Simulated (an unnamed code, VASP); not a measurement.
This is a calculation of RbLaMg6 for VASP 6.6.1.

INCAR

```
ALGO = Fast
EDIFF = 1E-7
ENCUT = 520
GGA = PE
ISIF = 2
ISMEAR = -1
LASPH = True
LCHARG = False
LREAL = False
LWAVE = False
NBANDS = 26
NELM = 100
PREC = Accurate
SIGMA = 0.05
```

File KPOINTS:

```
k-points
0
Gamma
  5 5 5
```

The input POSCAR:

```
RbLaMg6
1.0
    5.4277930000      0.0000000000      0.0000000000
    0.0000000000      3.6155930000      6.0310485000
    0.0000000000     -3.6155930000      6.0310485000
La Rb Mg
1 1 6
Direct
    0.5000000000      0.3426060000      0.3426060000
    0.0000000000      0.1488010000      0.1488010000
    0.0000000000      0.6669570000      0.6669570000
    0.0000000000      0.1638300000      0.6607120000
    0.0000000000      0.6607120000      0.1638300000
    0.5000000000      0.8460730000      0.8460730000
    0.5000000000      0.3701620000      0.8008640000
    0.5000000000      0.8008640000      0.3701620000
```

Potentials or basis: VASP PAW PBE potentials, release 64 (La, Rb_sv, Mg).

Command:

```bash
$ cat potpaw_PBE.64/La/POTCAR potpaw_PBE.64/Rb_sv/POTCAR potpaw_PBE.64/Mg/POTCAR > POTCAR
$ mpirun -np 1 vasp_std > vasp.out
```

Question: Set up the same calculation for the unnamed code. Potentials there: unnamed-code PAW.

Answer: As run (the cutoff follows the program's own potentials):

Contents of input.yaml:

```yaml
crystal:
  lattice:
    - [5.427793, 0.0, 0.0]
    - [0.0, 3.615593, 6.0310485]
    - [0.0, -3.615593, 6.0310485]
  atoms:
    - { symbol: La, position: [0.5, 0.342606, 0.342606] }
    - { symbol: Rb, position: [0.0, 0.148801, 0.148801] }
    - { symbol: Mg, position: [0.0, 0.666957, 0.666957] }
    - { symbol: Mg, position: [0.0, 0.16383, 0.660712] }
    - { symbol: Mg, position: [0.0, 0.660712, 0.16383] }
    - { symbol: Mg, position: [0.5, 0.846073, 0.846073] }
    - { symbol: Mg, position: [0.5, 0.370162, 0.800864] }
    - { symbol: Mg, position: [0.5, 0.800864, 0.370162] }
hamiltonian:
  xc: pbe
  pseudopotentials: { kind: paw }
kpoints:
  mp_grid: { grid: [5, 5, 5] }
scf:
  occupations: { method: fermi_dirac, width: 0.05 }
output:
  forces: true
  stress: true
  eigenvalues: true
```

Potentials or basis: unnamed-code PAW.

Launch:

```console
$ dft run input.yaml --threads 4 --pin off --max-ram 10240MiB --backend cpu --events-out ev --progress --plain --runs-dir out
```

Both were run:

|  | VASP | unnamed code | unnamed code less VASP |
| --- | --- | --- | --- |
| gap on the k mesh at the Fermi level (eV) | none | none | - |
| pressure (GPa) | 0.0 | 0.0 | +0.06 |
| traceless stress, the component that is largest in VASP (GPa) | 0.12 | 0.12 | +0.007 |
| rms of the force components (eV/Å) | 0.025 | 0.025 | -0.0004 |

Atom by atom the forces differ by 0.002 eV/Å (rms over components). A gap of «none» marks a metal or a gap that the smearing closes. With one functional, cell and mesh, what is left measures potentials, basis and numerics. VASP's potentials hold 32 valence electrons a cell and the unnamed code's 80, so a difference there can come from the potentials and not from the codes.

Neither program's run includes spin-orbit coupling.

Run times:

- unnamed code: 6.4 s of wall time on 4 threads of an AMD EPYC 9R14 (Zen 4), started by `dft run input.yaml --threads 4 --pin off --max-ram 10240MiB --backend cpu --events-out ev --progress --plain --runs-dir out`.

Each run was timed once on a host shared with other jobs, which can slow it. A time includes anything else that the run computed. The unnamed code was a development build. These times show the scale of the cost.
